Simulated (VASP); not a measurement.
# BeCd2S3 (P6/mmm) in VASP: notebook, part 2 of 2

VASP 6.6.1.

### 3 Single point, PBE

This run uses another cell than the first one, of 30.18 Å³/atom.

The input, INCAR:

```
SYSTEM = BeCd2S3
ALGO     = Normal         ! electronic algorithm
EDIFF    = 1E-6           ! SCF threshold, eV
ENCUT    = 600            ! plane-wave cutoff, eV
GGA      = PE             ! functional
GGA_COMPAT= .FALSE.      
ISIF     = 2              ! what is computed and relaxed
ISMEAR   = 0              ! smearing method
LASPH    = .TRUE.         ! aspherical terms in the spheres
LCHARG   = .FALSE.        ! write CHGCAR
LREAL    = .FALSE.        ! projectors in reciprocal space
LWAVE    = .FALSE.        ! write WAVECAR
NBANDS   = 31             ! bands
NELM     = 120            ! most SCF steps
PREC     = Accurate       ! precision mode
SIGMA    = 0.15           ! smearing width, eV
```

The input, KPOINTS:

```
k-points
0
G
  3 3 2
  0 0 0
```

The input, POSCAR:

```
BeCd2S3
1.0
    5.2119774508      0.0000000037      0.0000000000
   -2.6059887286      4.5137048745      0.0000000000
    0.0000000000      0.0000000000      7.6978298391
Be Cd S
1 2 3
Direct
    0.0000000000      0.0000000000      0.0000000000
    0.0000000000      0.0000000000      0.6830264104
    0.0000000000      0.0000000000      0.3169735896
    0.5000000000      0.0000000000      0.0000000000
    0.0000000000      0.5000000000      0.0000000000
    0.5000000000      0.5000000000      0.0000000000
```

Potentials or basis: VASP PAW PBE potentials, release 64 (Be, Cd, S).

On the command line:

```sh
$ cat potpaw_PBE.64/Be/POTCAR potpaw_PBE.64/Cd/POTCAR potpaw_PBE.64/S/POTCAR > POTCAR
$ mpirun -np 1 vasp_std > vasp.out
```

OUTCAR:

```text
SYSTEM = BeCd2S3
   EDIFF = 1E-6
   ENCUT = 600
   GGA = PE
   ISIF = 2
   ISMEAR = 0
   LASPH = .TRUE.
   LREAL = .FALSE.
   NELM = 120
   PREC = Accurate

 ion  position               nearest neighbor table
   1  0.000  0.000  0.000-   2 2.44   3 2.44
   2  0.000  0.000  0.683-   1 2.44   3 2.82
   3  0.000  0.000  0.317-   1 2.44   2 2.82
   4  0.500  0.000  0.000-   6 2.61   6 2.61   5 2.61   5 2.61
   5  0.000  0.500  0.000-   6 2.61   6 2.61   4 2.61   4 2.61
   6  0.500  0.500  0.000-   5 2.61   5 2.61   4 2.61   4 2.61

  LATTYP: Found a hexagonal cell.
 ALAT       =     5.2119774508
 C/A-ratio  =     1.4769499507

  Lattice vectors:

 A1 = (   5.2119774508,   0.0000000037,   0.0000000000)
 A2 = (  -2.6059887286,   4.5137048745,   0.0000000000)
 A3 = (   0.0000000000,   0.0000000000,   7.6978298391)

Analysis of symmetry for initial positions (statically):
=====================================================================
 Subroutine PRICEL returns:
 Original cell was already a primitive cell.

[... 162 lines left out ...]
 cond. band min:       0.9643285437   @ k =   0.3333  -0.0000   0.0000
 fundamental gap:      0.1589661603
 Fermi energy:         0.8887974509

 k-point     1 :       0.0000    0.0000    0.0000
  band No.  band energies     occupation
      1     -13.8252      2.00000
      2      -9.7897      2.00000
      3      -9.7897      2.00000
      4      -8.0380      2.00000
      5      -7.6368      2.00000
      6      -7.6368      2.00000
[... 193 lines left out ...]
     30       5.5732      0.00000
     31       5.8664      0.00000

------------------------ aborting loop because EDIFF is reached ----------------------------------------

  FORCE on cell =-STRESS in cart. coord.  units (eV):
  Direction    XX          YY          ZZ          XY          YZ          ZX
  --------------------------------------------------------------------------------------
  -------------------------------------------------------------------------------------
  Total       -0.1475281     -0.1475281     -0.0591532     -0.0000000      0.0000000      0.0000000
  in kB       -1.3052130     -1.3052130     -0.5233411     -0.0000000      0.0000000      0.0000000
  external PRESSURE =      -1.0445891 kB  Pullay stress =       0.0000000 kB

 VOLUME and BASIS-vectors are now :
 -----------------------------------------------------------------------------
  energy-cutoff  :      600.00
  volume of cell :      181.09
      direct lattice vectors                 reciprocal lattice vectors
     5.211977451  0.000000004  0.000000000     0.191865757  0.110773747  0.000000000
    -2.605988729  4.513704875  0.000000000    -0.000000000  0.221547493  0.000000000
     0.000000000  0.000000000  7.697829839     0.000000000  0.000000000  0.129906743

 POSITION                                       TOTAL-FORCE (eV/Angst)
 -----------------------------------------------------------------------------------
      0.00000      0.00000      0.00000         0.000000      0.000000      0.000000
      0.00000      0.00000      5.25782        -0.000000      0.000000      0.031460
      0.00000      0.00000      2.44001        -0.000000     -0.000000     -0.031460
      2.60599      0.00000      0.00000         0.000000      0.000000      0.000000
     -1.30299      2.25685      0.00000         0.000000      0.000000      0.000000
      1.30299      2.25685      0.00000         0.000000      0.000000      0.000000
 -----------------------------------------------------------------------------------
    total drift:                                0.000000     -0.000000     -0.000000

  FREE ENERGIE OF THE ION-ELECTRON SYSTEM (eV)
  ---------------------------------------------------
  free  energy   TOTEN  =       -13.4448352514 eV

  energy  without entropy=      -13.4036822324  energy(sigma->0) =      -13.42425874
```

OSZICAR:

```text
N       E                     dE             d eps       ncg     rms          rms(c)
DAV:   1     0.304416215027E+03    0.30442E+03   -0.21449E+04   372   0.138E+03
DAV:   2     0.105490300351E+02   -0.29387E+03   -0.27702E+03   429   0.300E+02
DAV:   3    -0.142037861292E+02   -0.24753E+02   -0.23996E+02   489   0.807E+01
DAV:   4    -0.147015781933E+02   -0.49779E+00   -0.49648E+00   423   0.106E+01
DAV:   5    -0.147137420011E+02   -0.12164E-01   -0.12161E-01   490   0.167E+00    0.159E+01
DAV:   6    -0.135707638524E+02    0.11430E+01   -0.52041E+00   482   0.101E+01    0.855E+00
DAV:   7    -0.134511575577E+02    0.11961E+00   -0.46239E-01   428   0.314E+00    0.318E+00
DAV:   8    -0.134423071192E+02    0.88504E-02   -0.57931E-02   466   0.120E+00    0.482E-01
DAV:   9    -0.134430495094E+02   -0.74239E-03   -0.86063E-03   421   0.406E-01    0.175E-01
DAV:  10    -0.134442498753E+02   -0.12004E-02   -0.13893E-03   407   0.176E-01    0.709E-02
DAV:  11    -0.134446103452E+02   -0.36047E-03   -0.44987E-04   407   0.101E-01    0.272E-02
DAV:  12    -0.134447973078E+02   -0.18696E-03   -0.19543E-04   386   0.648E-02    0.155E-02
DAV:  13    -0.134448280870E+02   -0.30779E-04   -0.21452E-05   427   0.195E-02    0.547E-03
DAV:  14    -0.134448346505E+02   -0.65636E-05   -0.53544E-06   334   0.108E-02    0.183E-03
DAV:  15    -0.134448352514E+02   -0.60090E-06   -0.73231E-07   339   0.406E-03
   1 F= -.13444835E+02 E0= -.13424259E+02  d E =-.411530E-01
```

stdout:

```text
POSCAR found type information on POSCAR BeCdS
 POSCAR found :  3 types and       6 ions
 scaLAPACK will be used
 LDA part: xc-table for (Slater+PW92), standard interpolation
 POSCAR, INCAR and KPOINTS ok, starting setup
 FFT: planning ... GRIDC
 FFT: planning ... GRID_SOFT
 FFT: planning ... GRID
 WAVECAR not read
 entering main loop
```

Wall time 1.9 min (1 thread of Intel Xeon 8259CL, shared host); peak memory 0.33 GiB.

What came out:

```yaml
Free_energy: -13.4448 eV
Pressure: -0.1 GPa
Largest_force: 0.031 eV/Å
Band_gap_on_the_k_mesh: zero (bands 22 and 23 overlap by 1.41 eV)
```

Forces in eV/Å, atoms in the order of the input:
```
Be   0.000  0.000  0.000
Cd   0.000  0.000  0.031
Cd   0.000  0.000 -0.031
S    0.000  0.000  0.000
S    0.000  0.000  0.000
S    0.000  0.000  0.000
```

Levels at points of the mesh, in eV from the Fermi level:
| k point | band 19 | band 20 | band 21 | band 22 | band 23 | band 24 | band 25 | band 26 |
| --- | --- | --- | --- | --- | --- | --- | --- | --- |
| (0.00, 0.00, 0.00) | -1.19 | -0.44 | -0.44 | -0.08 | 2.27 | 3.25 | 3.25 | 4.17 |
| (0.00, 0.00, 0.50) | -2.29 | -0.44 | -0.44 | 1.48 | 1.66 | 2.27 | 3.26 | 3.26 |

Caveat: the k points lie up to 0.46 Å⁻¹ apart, too coarse for converged energies and pressures of a metal.

The gap in the log of VASP goes by the Fermi energy; the results here count the filled bands.